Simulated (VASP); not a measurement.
A run of VASP 6.6.1:

Contents of POSCAR:

```
Cr
1.0
    0.0000000000      1.7740483214      1.7740483214
    1.7740483214      0.0000000000      1.7740483214
    1.7740483214      1.7740483214      0.0000000000
Cr
1
Direct
    0.0000000000      0.0000000000      0.0000000000
```

The input INCAR.step1:

```
PREC = Accurate
ENCUT = 520
ISMEAR = -1
SIGMA = 0.05
LREAL = F
LASPH = T
NELM = 150
ISPIN = 2
MAGMOM = 1.5
LMAXMIX = 4
NBANDS = 16
GGA = PE
ALGO = Normal
EDIFF = 1E-4
LWAVE = T
LCHARG = F
```

The input INCAR.step2:

```
PREC = Accurate
ENCUT = 520
EDIFF = 1E-6
ISMEAR = -1
SIGMA = 0.05
LREAL = F
LASPH = T
NELM = 150
ALGO = Normal
ISIF = 2
LWAVE = F
LCHARG = F
ISPIN = 2
MAGMOM = 1.5
LORBIT = 11
LMAXMIX = 4
METAGGA = R2SCAN
LMIXTAU = T
NBANDS = 16
ISTART = 1
```

The input KPOINTS:

```
regular mesh
0
Gamma
  17 17 17
```

Potentials or basis: VASP PAW PBE potentials, release 64 (Cr_pv).

The run is started by

```bash
$ cat potpaw_PBE.64/Cr_pv/POTCAR > POTCAR
$ cp INCAR.step1 INCAR
$ mpirun -np 1 vasp_std > vasp.out
$ cp INCAR.step2 INCAR
$ mpirun -np 1 vasp_std > vasp.out
```

Hardware: 1 thread of Intel(R) Xeon(R) Platinum 8259CL CPU @ 2.50GHz (Skylake/Cascade Lake) (shared host).

Task: How long does it take, and how much memory?

Result: Wall time 3.6 min on 1 thread of Intel(R) Xeon(R) Platinum 8259CL CPU @ 2.50GHz (Skylake/Cascade Lake) (shared host), peak memory 0.17 GiB. Counts: k points 165.
